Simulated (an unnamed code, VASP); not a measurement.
V: VASP beside the unnamed code

File INCAR:

```
PREC = Accurate ; ENCUT = 520
EDIFF = 1E-6 ; ISMEAR = -1
SIGMA = 0.05 ; LREAL = False
LASPH = True ; NELM = 150
ALGO = Normal ; ISIF = 2
LWAVE = False ; LCHARG = True
ISPIN = 2 ; MAGMOM = 2.5
LORBIT = 11 ; NUPDOWN = 2.5
LMAXMIX = 4 ; GGA = PE
LELF = True ; LVHAR = True
NBANDS = 16
```

The input KPOINTS:

```
regular mesh
0
Gamma
  10 10 10
```

The input POSCAR:

```
V
1.0
   -0.0756486300      2.0481251500      1.8548618400
    1.9021292400      0.0263380700      1.7528751400
    1.8823854000      1.9263946100      0.0460819200
V
1
Direct
    0.0000000000      0.0000000000      0.0000000000
```

The input input.yaml:

```yaml
crystal:
  lattice:
    - [-0.07564863, 2.04812515, 1.85486184]
    - [1.90212924, 0.02633807, 1.75287514]
    - [1.8823854, 1.92639461, 0.04608192]
  atoms:
    - { symbol: V, position: [0.0, 0.0, 0.0], spin: 2.5 }
hamiltonian:
  xc: pbe
  pseudopotentials: { kind: paw }
magnetization:
  spin_polarized: true
  initial_magnetization: 2.5
  spin_locking: { lock_magnetization: hard }
kpoints:
  mp_grid: { grid: [10, 10, 10] }
scf:
  occupations: { method: fermi_dirac, width: 0.05 }
  lower_state_search: "off"
output:
  forces: true
  stress: true
  eigenvalues: true
  write_density: true
  write_potential: true
  elf: true
  volumetric_format: npy
```

Alike in both runs: task single point; functional PBE; k mesh 10 × 10 × 10; occupations fermi-dirac, width 0.05 eV; collinear spin; fixed moment 2.5 μB.

```csv
,VASP,unnamed code
version,VASP 6.6.1,unnamed code
potentials or method,"VASP PAW PBE potentials, release 64 (V_sv)",unnamed-code PAW
plane-wave cutoff (eV),520,420
valence electrons in the cell,13,13
```

The unnamed code gave:

```
net moment per atom (μB)                                      : 2.50
size of the moment on the site where the two differ most (μB) : 1.97
```

Q: Estimate VASP's values.

A: net moment per atom (μB): 2.50; size of the moment on the site where the two differ most (μB): 2.12.

Site moments also hang on the region over which each program counts them.

How long it took:

- unnamed code: 10 s of wall time on 2 threads of an Arm Neoverse V1, started by `dft run input.yaml --threads 2 --pin off --max-ram 5632MiB --backend cpu --events-out ev --progress --plain --runs-dir out`.

Each run was timed once on a host shared with other jobs, which can slow it. A run may also have computed things that aren't shown. The unnamed code was a development build. These times show the scale of the cost.
